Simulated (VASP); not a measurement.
# K27Br26Cl (a cell with a defect) in VASP: notebook

Aim: see how the results for K27Br26Cl (a cell with a defect) move with the level of theory and the settings. Levels: PBE, RPBE. Tasks: electric field gradients.

Everything below comes from runs of VASP 6.6.1. Logs are shortened: lines on timing, memory, paths and dates and some standing lists are left out, and cuts for length are marked.

### 1 The cell of the first run

The cell holds a defect, 54 atoms: a = 14.001 Å, b = 14.001 Å, c = 14.001 Å, α = 60.00°, β = 60.00°, γ = 60.00°.

### 2 Electric field gradients, PBE

Input file INCAR:

```
  ALGO = Normal
  EDIFF = 1E-8
  ENCUT = 520
  GGA = PE
  ISIF = 2
  ISMEAR = -1
  LASPH = True
  LCHARG = False
  LEFG = True
  LREAL = Auto
  LUSENCCL = False
  LWAVE = False
  NBANDS = 249
  NELM = 100
  PREC = Accurate
  SIGMA = 0.01
```

Input file KPOINTS:

```
k-points
0
Gamma
  2 2 2
```

Input file POSCAR:

```
K27Br26Cl
1.0
    0.0000000000      9.9000000000      9.9000000000
    9.9000000000      0.0000000000      9.9000000000
    9.9000000000      9.9000000000      0.0000000000
K Cl Br
27 1 26
Direct
    0.0000000000      0.0000000000      0.0000000000
    0.0000000000      0.0000000000      0.3333333333
    0.0000000000      0.0000000000      0.6666666667
    0.0000000000      0.3333333333      0.0000000000
    0.0000000000      0.3333333333      0.3333333333
    0.0000000000      0.3333333333      0.6666666667
    0.0000000000      0.6666666667      0.0000000000
    0.0000000000      0.6666666667      0.3333333333
    0.0000000000      0.6666666667      0.6666666667
    0.3333333333      0.0000000000      0.0000000000
    0.3333333333      0.0000000000      0.3333333333
    0.3333333333      0.0000000000      0.6666666667
    0.3333333333      0.3333333333      0.0000000000
    0.3333333333      0.3333333333      0.3333333333
    0.3333333333      0.3333333333      0.6666666667
    0.3333333333      0.6666666667      0.0000000000
    0.3333333333      0.6666666667      0.3333333333
    0.3333333333      0.6666666667      0.6666666667
    0.6666666667      0.0000000000      0.0000000000
    0.6666666667      0.0000000000      0.3333333333
    0.6666666667      0.0000000000      0.6666666667
    0.6666666667      0.3333333333      0.0000000000
    0.6666666667      0.3333333333      0.3333333333
    0.6666666667      0.3333333333      0.6666666667
    0.6666666667      0.6666666667      0.0000000000
    0.6666666667      0.6666666667      0.3333333333
    0.6666666667      0.6666666667      0.6666666667
    0.1666666667      0.1666666667      0.1666666667
    0.1666666667      0.1666666667      0.5000000000
    0.1666666667      0.1666666667      0.8333333333
    0.1666666667      0.5000000000      0.1666666667
    0.1666666667      0.5000000000      0.5000000000
    0.1666666667      0.5000000000      0.8333333333
    0.1666666667      0.8333333333      0.1666666667
    0.1666666667      0.8333333333      0.5000000000
    0.1666666667      0.8333333333      0.8333333333
    0.5000000000      0.1666666667      0.1666666667
    0.5000000000      0.1666666667      0.5000000000
    0.5000000000      0.1666666667      0.8333333333
    0.5000000000      0.5000000000      0.1666666667
    0.5000000000      0.5000000000      0.5000000000
    0.5000000000      0.5000000000      0.8333333333
    0.5000000000      0.8333333333      0.1666666667
    0.5000000000      0.8333333333      0.5000000000
    0.5000000000      0.8333333333      0.8333333333
    0.8333333333      0.1666666667      0.1666666667
    0.8333333333      0.1666666667      0.5000000000
    0.8333333333      0.1666666667      0.8333333333
    0.8333333333      0.5000000000      0.1666666667
    0.8333333333      0.5000000000      0.5000000000
    0.8333333333      0.5000000000      0.8333333333
    0.8333333333      0.8333333333      0.1666666667
    0.8333333333      0.8333333333      0.5000000000
    0.8333333333      0.8333333333      0.8333333333
```

Potentials or basis: VASP PAW PBE potentials, release 64 (K_sv, Cl, Br).

Started as:

```
$ cat potpaw_PBE.64/K_sv/POTCAR potpaw_PBE.64/Cl/POTCAR potpaw_PBE.64/Br/POTCAR > POTCAR
$ mpirun -np 1 vasp_std > vasp.out
```

OUTCAR:

```text
EDIFF = 1E-8
   ENCUT = 520
   GGA = PE
   ISIF = 2
   ISMEAR = -1
   LASPH = True
   LREAL = Auto
   NELM = 100
   PREC = Accurate

 ion  position               nearest neighbor table
   1  0.000  0.000  0.000-  30 3.30  34 3.30  36 3.30  46 3.30  48 3.30  52 3.30
   2  0.000  0.000  0.333-  34 3.30  46 3.30  35 3.30  47 3.30  53 3.30
   3  0.000  0.000  0.667-  36 3.30  48 3.30  29 3.30  47 3.30  35 3.30  54 3.30
   4  0.000  0.333  0.000-  30 3.30  46 3.30  33 3.30  49 3.30  51 3.30
   5  0.000  0.333  0.333-  47 3.30  49 3.30  29 3.30  31 3.30  50 3.30
   6  0.000  0.333  0.667-  29 3.30  30 3.30  48 3.30  51 3.30  50 3.30  32 3.30
   7  0.000  0.667  0.000-  36 3.30  52 3.30  31 3.30  49 3.30  33 3.30  54 3.30
   8  0.000  0.667  0.333-  31 3.30  34 3.30  52 3.30  53 3.30  32 3.30  50 3.30
   9  0.000  0.667  0.667-  54 3.30  35 3.30  33 3.30  51 3.30  53 3.30  32 3.30
  10  0.333  0.000  0.000-  30 3.30  34 3.30  39 3.30  43 3.30  45 3.30
  11  0.333  0.000  0.333-  35 3.30  43 3.30  37 3.30  29 3.30  44 3.30
  12  0.333  0.000  0.667-  29 3.30  30 3.30  36 3.30  45 3.30  44 3.30  38 3.30
  13  0.333  0.333  0.000-  33 3.30  39 3.30  37 3.30  31 3.30  42 3.30
  14  0.333  0.333  0.333-  29 3.30  31 3.30  37 3.30  32 3.30  38 3.30  40 3.30
  15  0.333  0.333  0.667-  30 3.30  32 3.30  33 3.30  38 3.30  39 3.30  41 3.30
  16  0.333  0.667  0.000-  31 3.30  34 3.30  36 3.30  45 3.30  42 3.30  40 3.30
  17  0.333  0.667  0.333-  34 3.30  32 3.30  35 3.30  40 3.30  43 3.30  41 3.30
  18  0.333  0.667  0.667-  36 3.30  35 3.30  33 3.30  42 3.30  44 3.30  41 3.30
  19  0.667  0.000  0.000-  48 3.30  52 3.30  43 3.30  37 3.30  39 3.30  54 3.30
  20  0.667  0.000  0.333-  37 3.30  46 3.30  52 3.30  53 3.30  44 3.30  38 3.30
  21  0.667  0.000  0.667-  54 3.30  47 3.30  39 3.30  38 3.30  53 3.30  45 3.30
  22  0.667  0.333  0.000-  37 3.30  46 3.30  48 3.30  51 3.30  42 3.30  40 3.30
  23  0.667  0.333  0.333-  46 3.30  40 3.30  38 3.30  47 3.30  49 3.30  41 3.30
  24  0.667  0.333  0.667-  48 3.30  42 3.30  47 3.30  39 3.30  50 3.30  41 3.30
  25  0.667  0.667  0.000-  54 3.30  49 3.30  43 3.30  40 3.30  51 3.30  45 3.30
  26  0.667  0.667  0.333-  52 3.30  44 3.30  49 3.30  50 3.30  43 3.30  41 3.30
  27  0.667  0.667  0.667-  45 3.30  51 3.30  53 3.30  50 3.30  44 3.30  42 3.30
  28  0.167  0.167  0.167-
  29  0.167  0.167  0.500-  14 3.30  12 3.30   6 3.30  11 3.30   5 3.30   3 3.30
  30  0.167  0.167  0.833-  15 3.30   6 3.30  10 3.30  12 3.30   4 3.30   1 3.30
  31  0.167  0.500  0.167-  14 3.30   8 3.30  16 3.30  13 3.30   7 3.30   5 3.30
  32  0.167  0.500  0.500-  15 3.30  17 3.30   9 3.30  14 3.30   6 3.30   8 3.30
  33  0.167  0.500  0.833-   9 3.30  13 3.30  15 3.30  18 3.30   4 3.30   7 3.30
  34  0.167  0.833  0.167-  17 3.30   8 3.30  10 3.30  16 3.30   2 3.30   1 3.30
[... 18 lines left out ...]
  53  0.833  0.833  0.500-  27 3.30  20 3.30   8 3.30   2 3.30  21 3.30   9 3.30
  54  0.833  0.833  0.833-   9 3.30  21 3.30  25 3.30  19 3.30   7 3.30   3 3.30

  LATTYP: Found a face centered cubic cell.
 ALAT       =    19.8000000000

  Lattice vectors:

 A1 = (   0.0000000000,   9.9000000000,   9.9000000000)
 A2 = (   9.9000000000,   0.0000000000,   9.9000000000)
 A3 = (   9.9000000000,   9.9000000000,   0.0000000000)

Analysis of symmetry for initial positions (statically):
=====================================================================
 Subroutine PRICEL returns:
 Original cell was already a primitive cell.

 Routine SETGRP: Setting up the symmetry group for a
 face centered cubic supercell.

 Subroutine GETGRP returns: Found 48 space group operations
 (whereof  6 operations were pure point group operations)
 out of a pool of 48 trial point group operations.

The static configuration has the point symmetry C_3v.
 The point group associated with its full space group is O_h .

Analysis of symmetry for dynamics (positions and initial velocities):
=====================================================================
 Subroutine PRICEL returns:
 Original cell was already a primitive cell.

 Routine SETGRP: Setting up the symmetry group for a
 face centered cubic supercell.

 Subroutine GETGRP returns: Found 48 space group operations
 (whereof  6 operations were pure point group operations)
 out of a pool of 48 trial point group operations.

The dynamic configuration has the point symmetry C_3v.
 The point group associated with its full space group is O_h .

 Subroutine INISYM returns: Found 48 space group operations
 (whereof  6 operations are pure point group operations),
 and found     1 'primitive' translations

[... 198 lines left out ...]
  Fermi-wavevector in a.u.,A,eV,Ry     =   0.992181  1.874950 13.393889  0.984423
  Thomas-Fermi vector in A             =   2.123975
   LORBIT       =      0    0 simple, 1 ext, 2 COOP (PROOUT), +10 PAW based schemes
   GGA     = PE    functional components
   LHFCALC =     F    Hartree Fock is set to
   AEXX    =    0.0000 exact exchange contribution
   IVDW    =     0    specifies the selected vdW correction
   LEPSILON=     F    determine dielectric tensor
   LRPA    =     F    only Hartree local field effects (RPA)
 non-spin polarized calculation
  energy-cutoff  :      520.00
  volume of cell :     1940.60
 maximum number of plane-waves:     52296
 NGX is ok and might be reduce to   108

 number of electron     431.9999929 magnetization

 Free energy of the ion-electron system (eV)
  ---------------------------------------------------
  ext. energy  EPLUGINS =         0.00000000
  ---------------------------------------------------
  free energy    TOTEN  =      -168.37793061 eV

  energy without entropy =     -168.37793061  energy(sigma->0) =     -168.37793061

 E-fermi :  -1.4848     XC(G=0):  -7.3560

 val. band max:       -1.7617696320   @ k =   0.0000   0.0000   0.0000
 cond. band min:       2.6815530135   @ k =   0.0000   0.0000   0.0000
 fundamental gap:      4.4433226456
 Fermi energy:        -1.4847854490

 k-point     1 :       0.0000    0.0000    0.0000
  band No.  band energies     occupation
      1     -29.5363      2.00000
      2     -29.5325      2.00000
      3     -29.5321      2.00000
      4     -29.5321      2.00000
      5     -29.5321      2.00000
      6     -29.5320      2.00000
[... 682 lines left out ...]
    227       4.8605      0.00000
    228       5.0081      0.00000
 [bands above 228 left out]

------------------------ aborting loop because EDIFF is reached ----------------------------------------

  FORCE on cell =-STRESS in cart. coord.  units (eV):
  Direction    XX          YY          ZZ          XY          YZ          ZX
  --------------------------------------------------------------------------------------
  -------------------------------------------------------------------------------------
  Total        8.2372993      8.2372993      8.2372993     -0.0000000     -0.0000000     -0.0000000
  in kB        6.8007976      6.8007976      6.8007976     -0.0000000     -0.0000000     -0.0000000
  external PRESSURE =       6.8007976 kB  Pullay stress =       0.0000000 kB

 VOLUME and BASIS-vectors are now :
 -----------------------------------------------------------------------------
  energy-cutoff  :      520.00
  volume of cell :     1940.60
      direct lattice vectors                 reciprocal lattice vectors
     0.000000000  9.900000000  9.900000000    -0.050505051  0.050505051  0.050505051
     9.900000000  0.000000000  9.900000000     0.050505051 -0.050505051  0.050505051
     9.900000000  9.900000000  0.000000000     0.050505051  0.050505051 -0.050505051

 POSITION                                       TOTAL-FORCE (eV/Angst)
 -----------------------------------------------------------------------------------
      0.00000      0.00000      0.00000         0.000052      0.000052      0.000052
      3.30000      3.30000      0.00000         0.000000      0.000000      0.133682
      6.60000      6.60000      0.00000        -0.000052     -0.000052      0.000052
      3.30000      0.00000      3.30000         0.000000      0.133682      0.000000
      6.60000      3.30000      3.30000        -0.133682      0.000000      0.000000
      9.90000      6.60000      3.30000        -0.000285      0.000285      0.000000
[... 46 lines left out ...]
     13.20000     13.20000     16.50000         0.000000      0.000000      0.000581
     16.50000     16.50000     16.50000        -0.000080     -0.000080     -0.000080
 -----------------------------------------------------------------------------------
    total drift:                                0.000024      0.000024      0.000024

  FREE ENERGIE OF THE ION-ELECTRON SYSTEM (eV)
  ---------------------------------------------------
  free  energy   TOTEN  =      -168.3779306114 eV

  energy  without entropy=     -168.3779306114  energy(sigma->0) =     -168.37793061

 Electric field gradients (V/A^2)
---------------------------------------------------------------------
 ion       V_xx      V_yy      V_zz      V_xy      V_xz      V_yz
---------------------------------------------------------------------
   1      -0.000    -0.000    -0.000     0.002     0.002     0.002
   2      -0.517    -0.517     1.033     0.000     0.000     0.000
   3      -0.000    -0.000     0.000     0.002    -0.002    -0.002
   4      -0.517     1.033    -0.517     0.000     0.000     0.000
   5       1.033    -0.517    -0.517     0.000     0.000     0.000
   6       0.001     0.001    -0.002     0.001     0.000     0.000
[... 46 lines left out ...]
  53      -0.050    -0.050     0.100     0.001     0.001     0.001
  54       0.000     0.000    -0.000     0.009     0.009     0.009
---------------------------------------------------------------------

 Electric field gradients after diagonalization (V/A^2)
 (convention: |V_zz| > |V_xx| > |V_yy|)
----------------------------------------------------------------------
 ion       V_xx      V_yy      V_zz     asymmetry (V_yy - V_xx)/ V_zz
----------------------------------------------------------------------
   1      -0.002    -0.002     0.005       0.000
   2      -0.517    -0.516     1.033       0.000
   3      -0.002    -0.002     0.005       0.067
   4      -0.517    -0.516     1.033       0.000
   5      -0.517    -0.516     1.033       0.000
   6       0.002     0.001    -0.002       0.449
[... 46 lines left out ...]
  53      -0.051    -0.049     0.100       0.013
  54      -0.009    -0.009     0.018       0.000
----------------------------------------------------------------------

           NMR quadrupolar parameters

 Cq : quadrupolar parameter    Cq=e*Q*V_zz/h
 eta: asymmetry parameters     (V_yy - V_xx)/ V_zz
 Q  : nuclear electric quadrupole moment in mb (millibarn)
----------------------------------------------------------------------
 ion       Cq(MHz)       eta       Q (mb)
----------------------------------------------------------------------
   1       0.000       0.000       1.000
   2       0.002       0.000       1.000
   3       0.000       0.067       1.000
   4       0.002       0.000       1.000
   5       0.002       0.000       1.000
   6      -0.000       0.449       1.000
[... 46 lines left out ...]
  53       0.000       0.013       1.000
  54       0.000       0.000       1.000
----------------------------------------------------------------------
```

Wall time 4.2 min (1 × NVIDIA H100 80GB with 1 thread of Intel Xeon 8481C, shared host); peak memory 2.7 GiB.

What came out:

```yaml
Free_energy: -168.3779 eV
Pressure: 0.7 GPa
Largest_force: 0.134 eV/Å
Band_gap_on_the_k_mesh: 4.44 eV
Largest_electric_field_gradient_by_atom: K +0.0, +1.0, -0.0 (each value once); Cl -0.0; Br +0.2, +0.0, +0.1 (each value once) V/Å²
```

Forces in eV/Å, atoms in the order of the input:
```
K    0.000  0.000  0.000
K    0.000  0.000  0.134
K    0.000  0.000  0.000
K    0.000  0.134  0.000
K   -0.134  0.000  0.000
K    0.000  0.000  0.000
K    0.000  0.000  0.000
K    0.000  0.000  0.000
K    0.000  0.000  0.000
K    0.134  0.000  0.000
K    0.000 -0.134  0.000
K    0.000  0.000  0.000
K    0.000  0.000 -0.134
K    0.000  0.000  0.000
K    0.000  0.000  0.000
K    0.000  0.000  0.000
K    0.000  0.000  0.000
K    0.000  0.000  0.000
K    0.000  0.000  0.000
K    0.000  0.000  0.000
K    0.000  0.000  0.000
K    0.000  0.000  0.000
K    0.000  0.000  0.000
K    0.000  0.000  0.000
K    0.000  0.000  0.000
K    0.000  0.000  0.000
K    0.000  0.000  0.000
Cl   0.000  0.000  0.000
Br  -0.001 -0.001  0.000
Br   0.001  0.001  0.000
Br  -0.001  0.000 -0.001
Br   0.000  0.000  0.000
Br   0.000  0.001 -0.001
Br   0.001  0.000  0.001
Br   0.000 -0.001  0.001
Br   0.000  0.000  0.000
Br   0.000 -0.001 -0.001
Br   0.000  0.000  0.000
Br   0.001  0.000 -0.001
Br   0.000  0.000  0.000
Br   0.000  0.000  0.000
Br   0.000  0.000 -0.001
Br   0.001 -0.001  0.000
Br   0.000 -0.001  0.000
Br   0.001  0.000  0.000
Br   0.000  0.001  0.001
Br  -0.001  0.000  0.001
Br   0.000  0.000  0.000
Br  -0.001  0.001  0.000
Br  -0.001  0.000  0.000
Br   0.000  0.001  0.000
Br   0.000  0.000  0.000
Br   0.000  0.000  0.001
Br   0.000  0.000  0.000
```

Electric field gradients, principal values (V/Å²):
```tsv
atom	least	middle	greatest (by size)
1 K	-0.002	-0.002	0.005
2 K	-0.516	-0.517	1.033
3 K	-0.002	-0.002	0.005
4 K	-0.516	-0.517	1.033
5 K	-0.516	-0.517	1.033
6 K	0.001	-0.002	0.002
7 K	-0.002	-0.002	0.005
8 K	0.001	-0.002	0.002
9 K	0.001	0.001	-0.002
10 K	-0.516	-0.517	1.033
11 K	-0.516	-0.517	1.033
12 K	0.001	-0.002	0.002
13 K	-0.516	-0.517	1.033
14 K	-0.002	-0.002	0.005
15 K	-0.002	-0.002	0.005
16 K	0.001	-0.002	0.002
17 K	-0.002	-0.002	0.005
18 K	0.001	0.001	-0.002
19 K	-0.002	-0.002	0.005
20 K	0.001	-0.002	0.002
21 K	0.001	0.001	-0.002
22 K	0.001	-0.002	0.002
23 K	-0.002	-0.002	0.005
24 K	0.001	0.001	-0.002
25 K	0.001	0.001	-0.002
26 K	0.001	0.001	-0.002
27 K	0.000	0.000	0.000
28 Cl	0.001	0.001	-0.002
29 Br	-0.017	-0.185	0.202
30 Br	-0.017	-0.185	0.202
31 Br	-0.017	-0.185	0.202
32 Br	-0.007	-0.009	0.016
33 Br	-0.017	-0.186	0.203
34 Br	-0.017	-0.185	0.202
35 Br	-0.017	-0.186	0.203
36 Br	-0.007	-0.009	0.016
37 Br	-0.017	-0.185	0.202
38 Br	-0.007	-0.009	0.016
39 Br	-0.017	-0.186	0.203
40 Br	-0.007	-0.009	0.016
41 Br	-0.009	-0.009	0.018
42 Br	-0.049	-0.051	0.100
43 Br	-0.017	-0.186	0.203
44 Br	-0.049	-0.051	0.100
45 Br	-0.049	-0.051	0.100
46 Br	-0.017	-0.185	0.202
47 Br	-0.017	-0.186	0.203
48 Br	-0.007	-0.009	0.016
49 Br	-0.017	-0.186	0.203
50 Br	-0.049	-0.051	0.100
51 Br	-0.049	-0.051	0.100
52 Br	-0.007	-0.009	0.016
53 Br	-0.049	-0.051	0.100
54 Br	-0.009	-0.009	0.018
```

Caveat: without QUAD_EFG the Cq values of the log hold for a quadrupole moment of 1 mb, not for the nuclei.

[end of part 1 of 2]
